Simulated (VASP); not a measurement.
# Ni16Ge16H (a cell with a defect) in VASP: a series of runs

Ni16Ge16H (a cell with a defect) is run at these levels: PBE; tasks: single point.

Everything below comes from runs of VASP 6.6.1. Logs are shortened: lines on timing, memory, paths and dates and some standing lists are left out, and cuts for length are marked.

**1. The cell of the first run**

The cell holds a defect, 33 atoms: a = 8.683 Å, b = 8.683 Å, c = 8.683 Å, α = 103.19°, β = 132.69°, γ = 95.38°.

**2. Single point, PBE**

The input, INCAR:

```
SYSTEM = Ni16Ge16H
  PREC = Accurate
  ENCUT = 520
  EDIFF = 1E-7
  ISMEAR = 1
  SIGMA = 0.1
  LREAL = Auto
  LASPH = .True.
  NELM = 60
  ALGO = Normal
  ISIF = 2
  LWAVE = .False.
  LCHARG = .False.
  GGA = PE
  NBANDS = 214
  LUSENCCL = .False.
```

The input, KPOINTS:

```
regular mesh
0
Gamma
  3 2 3
  0 0 0
```

The input, POSCAR:

```
Ni16Ge16H
1.0
   -5.3940674200      3.4839932600      5.8446087900
    5.3940674200     -3.4839932600      5.8446087900
    5.3940674200      3.4839932600     -5.8446087900
Ni Ge H
16 16 1
Direct
    0.4662076816      0.0998986530      0.8761117531
    0.4665491423      0.6007329684      0.3709117442
    0.9612666942      0.0958066219      0.3716534488
    0.9698618600      0.5995226926      0.8750708577
    0.0248578090      0.4016876052      0.1166464229
    0.0254688797      0.9044198315      0.6172361754
    0.5257960728      0.4071609489      0.6205573935
    0.5291345062      0.9034337166      0.1175403463
    0.0251144859      0.4102737799      0.6260455123
    0.0375236200      0.9123332972      0.1338894231
    0.5256476150      0.4103700878      0.1245933795
    0.5210648526      0.9106250385      0.6177860671
    0.4656860352      0.0955631649      0.3699806046
    0.4636918303      0.5935739400      0.8697198130
    0.9664803205      0.0940206280      0.8684459846
    0.9674196860      0.5939057603      0.3688874293
    0.1395519494      0.3765070786      0.4469103830
    0.1699022992      0.8934668871      0.9677387796
    0.6652274577      0.3888035862      0.9681691046
    0.6647935638      0.8932165381      0.4637572117
    0.3282589539      0.1162504178      0.5306942567
    0.3287066751      0.6147141897      0.0279767103
    0.8234079943      0.1072461457      0.0216980774
    0.8297242368      0.6143485364      0.5266123214
    0.3266865934      0.3036105223      0.2161141601
    0.3270803539      0.8042784593      0.7153040977
    0.8264935609      0.3026329422      0.7162515864
    0.8279015450      0.8002697070      0.2126854041
    0.1649736406      0.2009766375      0.7769378208
    0.1648446605      0.6975817947      0.2760838218
    0.6623830273      0.2008181988      0.2772876295
    0.6907779945      0.7172360817      0.7755901975
    0.4392297912      0.5520391678      0.6629329156
```

Potentials or basis: VASP PAW PBE potentials, release 64 (Ni, Ge_d, H).

On the command line:

```sh
cat potpaw_PBE.64/Ni/POTCAR potpaw_PBE.64/Ge_d/POTCAR potpaw_PBE.64/H/POTCAR > POTCAR
mpirun -np 1 vasp_std > vasp.out
```

OUTCAR:

```text
SYSTEM = Ni16Ge16H
   PREC = Accurate
   ENCUT = 520
   EDIFF = 1E-7
   ISMEAR = 1
   LREAL = Auto
   LASPH = .True.
   NELM = 60
   ISIF = 2
   GGA = PE

 ion  position               nearest neighbor table
   1  0.466  0.100  0.876-  26 2.34  21 2.41  23 2.41  29 2.46  31 2.47  19 2.51  11 2.79   8 2.80
                            12 2.81   6 2.82
   2  0.467  0.601  0.371-  25 2.36  22 2.38  24 2.42  32 2.43  30 2.46  20 2.53  11 2.76  12 2.80
                             7 2.85   5 2.85
   3  0.961  0.096  0.372-  28 2.34  23 2.43  21 2.43  17 2.44  29 2.48  31 2.48   8 2.77  10 2.79
                             6 2.79   9 2.82
   4  0.970  0.600  0.875-  27 2.35  32 2.39  22 2.39  24 2.42  30 2.47  18 2.55   9 2.75  10 2.81
                             5 2.83   7 2.84
   5  0.025  0.402  0.117-  30 2.35  17 2.39  19 2.42  25 2.45  27 2.46  23 2.55  15 2.77  16 2.79
                             4 2.83   2 2.85
   6  0.025  0.904  0.617-  29 2.35  20 2.41  18 2.41  26 2.47  28 2.49  24 2.52  15 2.79  16 2.79
                             3 2.79   1 2.82
   7  0.526  0.407  0.621-  33 1.62  19 2.43  32 2.47  25 2.48  27 2.49  17 2.53  21 2.53  14 2.78
                            13 2.80   4 2.84   2 2.85
   8  0.529  0.903  0.118-  31 2.36  20 2.40  18 2.41  26 2.46  28 2.47  22 2.52  14 2.76   3 2.77
                             1 2.80  13 2.83
   9  0.025  0.410  0.626-  17 2.33  29 2.42  31 2.42  24 2.46  22 2.47  27 2.51   4 2.75  14 2.81
[... 29 lines left out ...]
  24  0.830  0.614  0.527-  16 2.34   2 2.42   4 2.42   9 2.46  11 2.47   6 2.52  18 2.89  20 2.90

  25  0.327  0.304  0.216-   2 2.36  13 2.41  15 2.41   5 2.45   7 2.48  11 2.52  31 2.86  29 2.87

  26  0.327  0.804  0.715-   1 2.34  16 2.41  14 2.43   8 2.46   6 2.47  12 2.53  30 2.87
  27  0.826  0.303  0.716-   4 2.35  13 2.41  15 2.42   5 2.46   7 2.49   9 2.51  31 2.86  29 2.88

  28  0.828  0.800  0.213-   3 2.34  16 2.41  14 2.41   8 2.47   6 2.49  10 2.53  30 2.86
  29  0.165  0.201  0.777-   6 2.35  11 2.42   9 2.42   1 2.46   3 2.48  15 2.52  25 2.87  27 2.88

  30  0.165  0.698  0.276-   5 2.35  12 2.40  10 2.41   2 2.46   4 2.47  16 2.51  28 2.86  26 2.87

  31  0.662  0.201  0.277-   8 2.36  11 2.42   9 2.42   1 2.47   3 2.48  13 2.51  25 2.86  27 2.86

  32  0.691  0.717  0.776-  10 2.36  12 2.38   4 2.39   2 2.43   7 2.47  14 2.81
  33  0.439  0.552  0.663-  14 1.60   7 1.62

  LATTYP: Found a body centered orthorhombic cell.
 ALAT       =     6.9679865200
 B/A-ratio  =     1.5482427828
 C/A-ratio  =     1.6775603033

  Lattice vectors:

 A1 = (   5.3940674200,   3.4839932600,   5.8446087900)
 A2 = (  -5.3940674200,  -3.4839932600,   5.8446087900)
 A3 = (   5.3940674200,  -3.4839932600,  -5.8446087900)

Analysis of symmetry for initial positions (statically):
=====================================================================
 Subroutine PRICEL returns:
 Original cell was already a primitive cell.

 Routine SETGRP: Setting up the symmetry group for a
 body centered orthorhombic supercell.

 Subroutine GETGRP returns: Found  1 space group operations
 (whereof  1 operations were pure point group operations)
 out of a pool of  8 trial point group operations.

The static configuration has the point symmetry C_1 .

Analysis of symmetry for dynamics (positions and initial velocities):
=====================================================================
 Subroutine PRICEL returns:
 Original cell was already a primitive cell.

 Routine SETGRP: Setting up the symmetry group for a
 body centered orthorhombic supercell.

 Subroutine GETGRP returns: Found  1 space group operations
 (whereof  1 operations were pure point group operations)
 out of a pool of  8 trial point group operations.

The dynamic configuration has the point symmetry C_1 .

 Subroutine INISYM returns: Found  1 space group operations
 (whereof  1 operations are pure point group operations),
 and found     1 'primitive' translations

----------------------------------------------------------------------------------------

                                     Primitive cell

  volume of cell :     439.3485

  direct lattice vectors                    reciprocal lattice vectors
    -5.394067420  3.483993260  5.844608790     0.000000000  0.143513481  0.085548925
     5.394067420 -3.483993260  5.844608790     0.092694429  0.000000000  0.085548925
     5.394067420  3.483993260 -5.844608790     0.092694429  0.143513481  0.000000000

  length of vectors
     8.682950206  8.682950206  8.682950206     0.167077041  0.126138320  0.170846060
[... 97 lines left out ...]
|           W    W  A    A  R    R  N N  N  II  N N  N  G       !!!           |
|           W WW W  AAAAAA  RRRRR   N  N N  II  N  N N  G  GGG   !            |
|           WW  WW  A    A  R   R   N   NN  II  N   NN  G    G                |
|           W    W  A    A  R    R  N    N  II  N    N   GGGG   !!!           |
|                                                                             |
|     Your reciprocal lattice and k-lattice belong to different lattice       |
|     classes:                                                                |
|                                                                             |
|        The reciprocal lattice is face-centered orthorhombic,                |
|        whereas your k-lattice is triclinic.                                 |
|                                                                             |
|     Results are often still useful ...                                      |
|                                                                             |
 -----------------------------------------------------------------------------

 WARNING: IBZKPT: internal override: KBLOWUP is changed to .FALSE.
      ... skipping the blow-up phase ...

 Subroutine IBZKPT returns following result:
 ===========================================

 Found     10 irreducible k-points:

 Following reciprocal coordinates:
            Coordinates               Weight
  0.000000  0.000000  0.000000      1.000000
  0.333333  0.000000  0.000000      2.000000
  0.000000  0.500000  0.000000      1.000000
  0.333333  0.500000  0.000000      2.000000
  0.000000  0.000000  0.333333      2.000000
  0.333333  0.000000  0.333333      2.000000
 -0.333333  0.000000  0.333333      2.000000
  0.000000  0.500000  0.333333      2.000000
  0.333333  0.500000  0.333333      2.000000
 -0.333333  0.500000  0.333333      2.000000
   k-points           NKPTS =     10   k-points in BZ     NKDIM =     10   number of bands    NBANDS=    214
   number of dos      NEDOS =    301   number of ions     NIONS =     33
   total plane-waves  NPLWV = 343000
   dimension x,y,z NGX =    70 NGY =   70 NGZ =   70
   dimension x,y,z NGXF=   140 NGYF=  140 NGZF=  140
   ions per type =              16  16   1
   NGX,Y,Z   is equivalent  to a cutoff of  13.40, 13.40, 13.40 a.u.
   NGXF,Y,Z  is equivalent  to a cutoff of  26.80, 26.80, 26.80 a.u.
 SYSTEM =  Ni16Ge16H
   PREC   = accura    normal or accurate (medium, high low for compatibility)
   ISTART =      0    job   : 0-new  1-cont  2-samecut
   ICHARG =      2    charge: 1-file 2-atom 10-const
   ISPIN  =      1    spin polarized calculation?
   LNONCOLLINEAR =      F non collinear calculations
   LSORBIT =      F    spin-orbit coupling
   LASPH  =      T    aspherical Exc in radial PAW
   ENCUT  =  520.0 eV  38.22 Ry    6.18 a.u.  16.14 16.14 16.14*2*pi/ulx,y,z
   NELM   =     60;   NELMIN=  2; NELMDL= -5     # of ELM steps
   EDIFF  = 0.1E-06   stopping-criterion for ELM
   LREAL  =      T    real-space projection
   EDIFFG = 0.1E-05   stopping-criterion for IOM
   NSW    =      0    number of steps for IOM
   IBRION =     -1    ionic relax: 0-MD 1-quasi-New 2-CG
   NFREE  =      0    steps in history (QN), initial steepest desc. (CG)
   ISIF   =      2    stress and relaxation
   ISYM   =      2    0-nonsym 1-usesym 2-fastsym
   POTIM  = 0.5000    time-step for ionic-motion
   TEBEG  =    0.0;   TEEND  =   0.0 temperature during run
   PSTRESS=    0.0 pullay stress
   NELECT =     385.0000    total number of electrons
   NUPDOWN=      -1.0000    fix difference up-down
   EMIN   =  10.00;   EMAX   =-10.00  energy-range for DOS
   EFERMI =   0.00;   METHOD = LEGACY
   ISMEAR =     1;   SIGMA  =   0.10  broadening in eV -4-tet -1-fermi 0-gaus
   EFERMI_NEDOS =   21; number of points for ismear=-14 and -15
   IALGO  =     38    algorithm
   IMIX   =      4    mixing-type and parameters
     AMIX     =   0.40;   BMIX     =  1.00
     AMIX_MAG =   1.60;   BMIX_MAG =  1.00
  volume/ion in A,a.u.               =      13.31        89.84
  Fermi-wavevector in a.u.,A,eV,Ry     =   1.566602  2.960449 33.391991  2.454242
  Thomas-Fermi vector in A             =   2.668906
   LORBIT       =      0    0 simple, 1 ext, 2 COOP (PROOUT), +10 PAW based schemes
   GGA     = PE    functional components
   LHFCALC =     F    Hartree Fock is set to
   AEXX    =    0.0000 exact exchange contribution
   IVDW    =     0    specifies the selected vdW correction
   LEPSILON=     F    determine dielectric tensor
   LRPA    =     F    only Hartree local field effects (RPA)
 non-spin polarized calculation
 Methfessel and Paxton  Order N= 1 SIGMA  =   0.10
  energy-cutoff  :      520.00
  volume of cell :      439.35
 maximum number of plane-waves:     11847
 NGX is ok and might be reduce to    70

 number of electron     385.0000003 magnetization

 Free energy of the ion-electron system (eV)
  ---------------------------------------------------
  ext. energy  EPLUGINS =         0.00000000
  ---------------------------------------------------
  free energy    TOTEN  =      -172.01682386 eV

  energy without entropy =     -172.01840760  energy(sigma->0) =     -172.01735177

 E-fermi :   8.7910     XC(G=0): -12.4234

 val. band max:        8.7785127464   @ k =   0.0000   0.5000   0.0000
 cond. band min:       8.8055955224   @ k =   0.0000   0.5000   0.3333
 fundamental gap:      0.0270827760
 Fermi energy:         8.7909670786

 k-point     1 :       0.0000    0.0000    0.0000
  band No.  band energies     occupation
      1     -16.2024      2.00000
      2     -16.1874      2.00000
      3     -16.1709      2.00000
      4     -16.1408      2.00000
      5     -16.1181      2.00000
      6     -16.1172      2.00000
[... 2059 lines left out ...]
    203      10.7068     -0.00000
    204      10.7460     -0.00000
 [bands above 204 left out]

------------------------ aborting loop because EDIFF is reached ----------------------------------------

  FORCE on cell =-STRESS in cart. coord.  units (eV):
  Direction    XX          YY          ZZ          XY          YZ          ZX
  --------------------------------------------------------------------------------------
  -------------------------------------------------------------------------------------
  Total        5.9445455      4.3343480      4.1374540      0.0569909     -0.4040400     -0.0464955
  in kB       21.6780453     15.8061190     15.0881032      0.2078295     -1.4734177     -0.1695556
  external PRESSURE =      17.5240892 kB  Pullay stress =       0.0000000 kB

 VOLUME and BASIS-vectors are now :
 -----------------------------------------------------------------------------
  energy-cutoff  :      520.00
  volume of cell :      439.35
      direct lattice vectors                 reciprocal lattice vectors
    -5.394067420  3.483993260  5.844608790     0.000000000  0.143513481  0.085548925
     5.394067420 -3.483993260  5.844608790     0.092694429  0.000000000  0.085548925
     5.394067420  3.483993260 -5.844608790     0.092694429  0.143513481  0.000000000

 POSITION                                       TOTAL-FORCE (eV/Angst)
 -----------------------------------------------------------------------------------
      2.74991      4.32859     -1.81186         0.010770      0.001439      0.001171
      2.72452      0.82476      4.07001         0.006826     -0.003639      0.002730
     -2.66363      4.31010      4.00601         0.009857      0.000849     -0.003030
      2.72256      4.33900      4.05799         0.004604      0.006472     -0.000694
      2.66184     -0.90648      1.81124        -0.012616      0.001614     -0.001071
      8.07053     -0.91181      1.82733        -0.012661     -0.000602      0.000344
[... 25 lines left out ...]
      4.32630      2.60997      3.69627         0.000991     -0.004483     -0.003321
      4.18441      1.91663      1.91900        -0.006614     -0.016198      0.021190
 -----------------------------------------------------------------------------------
    total drift:                               -0.000067      0.001387      0.001104

  FREE ENERGIE OF THE ION-ELECTRON SYSTEM (eV)
  ---------------------------------------------------
  free  energy   TOTEN  =      -172.0168238558 eV

  energy  without entropy=     -172.0184075973  energy(sigma->0) =     -172.01735177
```

Wall time 11 min (1 × NVIDIA H100 80GB with 1 thread of AMD EPYC 7R13 (Zen 3), shared host); peak memory 1.9 GiB.

Results:

| Item | Value |
| --- | --- |
| Free energy | -172.0168 eV |
| Pressure | 1.8 GPa |
| Largest force | 0.027 eV/Å |
| Band gap on the k mesh | zero (an odd number of electrons rules out a gap without spin polarisation) |

Forces on the atoms (eV/Å):
```
Ni   0.011  0.001  0.001
Ni   0.007 -0.004  0.003
Ni   0.010  0.001 -0.003
Ni   0.005  0.006 -0.001
Ni  -0.013  0.002 -0.001
Ni  -0.013 -0.001  0.000
Ni  -0.025  0.008  0.005
Ni  -0.011 -0.001  0.000
Ni   0.012  0.003 -0.005
Ni   0.015  0.007  0.001
Ni   0.009 -0.003  0.001
Ni   0.013 -0.003 -0.001
Ni  -0.009 -0.002  0.001
Ni   0.013  0.006 -0.016
Ni  -0.010  0.002  0.003
Ni  -0.011  0.000  0.003
Ge   0.003  0.007  0.009
Ge   0.004  0.002  0.000
Ge  -0.003  0.002  0.001
Ge   0.003 -0.002  0.003
Ge  -0.004 -0.001  0.001
Ge  -0.002 -0.002  0.003
Ge  -0.004 -0.001 -0.007
Ge  -0.001  0.003 -0.009
Ge  -0.002  0.001 -0.005
Ge   0.003  0.002 -0.006
Ge   0.004 -0.002 -0.004
Ge  -0.003 -0.006 -0.005
Ge   0.003  0.000  0.003
Ge   0.003 -0.002  0.006
Ge   0.000  0.000  0.002
Ge   0.001 -0.004 -0.003
H   -0.007 -0.016  0.021
```

Caveat: the k points lie up to 0.40 Å⁻¹ apart, too coarse for converged energies and pressures of a metal; an odd number of electrons without spin polarisation forces a metal; a magnetic or distorted state may lie lower. Spin polarisation is off, so any magnetic state and its effect on volume and gap are missing.

**3. Single point, PBE**

The input, INCAR:

```
SYSTEM = Ni16Ge16H
PREC = Accurate ; ENCUT = 520
EDIFF = 1E-7 ; ISMEAR = 1
SIGMA = 0.1 ; LREAL = Auto
LASPH = .TRUE. ; NELM = 100
ALGO = Normal ; ISIF = 2
LWAVE = .FALSE. ; LCHARG = .TRUE.
GGA = PE ; LELF = .TRUE.
LVHAR = .TRUE. ; NBANDS = 214
LUSENCCL = .FALSE.
```

The input, KPOINTS:

```
regular mesh
0
G
  3 2 3
  0 0 0
```

The input, POSCAR:

```
Ni16Ge16H
1.0
   -5.3940674200      3.4839932600      5.8446087900
    5.3940674200     -3.4839932600      5.8446087900
    5.3940674200      3.4839932600     -5.8446087900
Ni Ge H
16 16 1
Direct
    0.4662077685      0.0998986620      0.8761117815
    0.4665490435      0.6007329780      0.3709117174
    0.9612666715      0.0958066439      0.3716534448
    0.9698618473      0.5995227207      0.8750708602
    0.0248577945      0.4016875740      0.1166464403
    0.0254689745      0.9044198301      0.6172362276
    0.5257961420      0.4071610226      0.6205574702
    0.5291345720      0.9034337857      0.1175403933
    0.0251144931      0.4102737907      0.6260455271
    0.0375236627      0.9123333196      0.1338894520
    0.5256476921      0.4103700796      0.1245934026
    0.5210647526      0.9106250372      0.6177860418
    0.4656860945      0.0955631913      0.3699807100
    0.4636919131      0.5935739461      0.8697198592
    0.9664803603      0.0940206364      0.8684460551
    0.9674196648      0.5939057507      0.3688873498
    0.1395520130      0.3765071273      0.4469104574
    0.1699022380      0.8934668238      0.9677387091
    0.6652275712      0.3888035943      0.9681691312
    0.6647935734      0.8932165709      0.4637572645
    0.3282590167      0.1162503880      0.5306943006
    0.3287066194      0.6147141866      0.0279766432
    0.8234080278      0.1072462178      0.0216981134
    0.8297241625      0.6143484710      0.5266122537
    0.3266865421      0.3036104497      0.2161140948
    0.3270803969      0.8042784291      0.7153041186
    0.8264935920      0.3026329246      0.7162516628
    0.8279015925      0.8002696664      0.2126854159
    0.1649736849      0.2009767111      0.7769378695
    0.1648446930      0.6975817898      0.2760839023
    0.6623830504      0.2008181858      0.2772875980
    0.6907779488      0.7172361123      0.7755902098
    0.4392298575      0.5520391705      0.6629329375
```

Potentials or basis: VASP PAW PBE potentials, release 64 (Ni, Ge_d, H).

On the command line:

```sh
cat potpaw_PBE.64/Ni/POTCAR potpaw_PBE.64/Ge_d/POTCAR potpaw_PBE.64/H/POTCAR > POTCAR
mpirun -np 1 vasp_std > vasp.out
```

Run time: 10 min. Hardware: 1 × NVIDIA H100 80GB with 1 thread of AMD EPYC 7R13 (Zen 3), shared host; peak memory 2 GiB.

Results (log left out):

```
Free energy            : -172.0168 eV
Pressure               : 1.8 GPa
Largest force          : 0.027 eV/Å
Band gap on the k mesh : zero (an odd number of electrons rules out a gap without spin polarisation)
```

Forces on the atoms (eV/Å):
```
Ni   0.011  0.001  0.001
Ni   0.007 -0.004  0.003
Ni   0.010  0.001 -0.003
Ni   0.005  0.006 -0.001
Ni  -0.013  0.002 -0.001
Ni  -0.013 -0.001  0.000
Ni  -0.025  0.008  0.005
Ni  -0.011 -0.001  0.000
Ni   0.012  0.003 -0.005
Ni   0.015  0.007  0.001
Ni   0.009 -0.003  0.001
Ni   0.013 -0.003 -0.001
Ni  -0.009 -0.002  0.001
Ni   0.013  0.006 -0.016
Ni  -0.010  0.002  0.003
Ni  -0.011  0.000  0.003
Ge   0.003  0.007  0.009
Ge   0.004  0.002  0.000
Ge  -0.003  0.002  0.001
Ge   0.003 -0.002  0.003
Ge  -0.004 -0.001  0.001
Ge  -0.002 -0.002  0.003
Ge  -0.004 -0.001 -0.007
Ge  -0.001  0.003 -0.009
Ge  -0.002  0.001 -0.005
Ge   0.003  0.002 -0.006
Ge   0.004 -0.002 -0.004
Ge  -0.003 -0.006 -0.005
Ge   0.003  0.000  0.003
Ge   0.003 -0.002  0.006
Ge   0.000  0.000  0.002
Ge   0.001 -0.004 -0.003
H   -0.007 -0.016  0.021
```

Stress tensor (GPa, compression positive):
```
 2.17  0.02 -0.02
 0.02  1.58 -0.15
-0.02 -0.15  1.51
```

Levels at points of the mesh, in eV from the Fermi level:
| k point | band 188 | band 189 | band 190 | band 191 | band 192 | band 193 | band 194 | band 195 | band 196 | band 197 |
| --- | --- | --- | --- | --- | --- | --- | --- | --- | --- | --- |
| (0.00, 0.00, 0.00) | -1.11 | -0.99 | -0.96 | 0.05 | 0.12 | 0.13 | 0.14 | 0.23 | 0.26 | 0.41 |
| (0.00, 0.50, 0.00) | -1.40 | -0.69 | -0.66 | -0.01 | 0.03 | 0.07 | 0.09 | 0.25 | 0.32 | 0.43 |

Caveat: the k points lie up to 0.40 Å⁻¹ apart, too coarse for converged energies and pressures of a metal; an odd number of electrons without spin polarisation forces a metal; a magnetic or distorted state may lie lower. Spin polarisation is off, so any magnetic state and its effect on volume and gap are missing.

The gap in the log of VASP goes by the Fermi energy; the results here count the filled bands.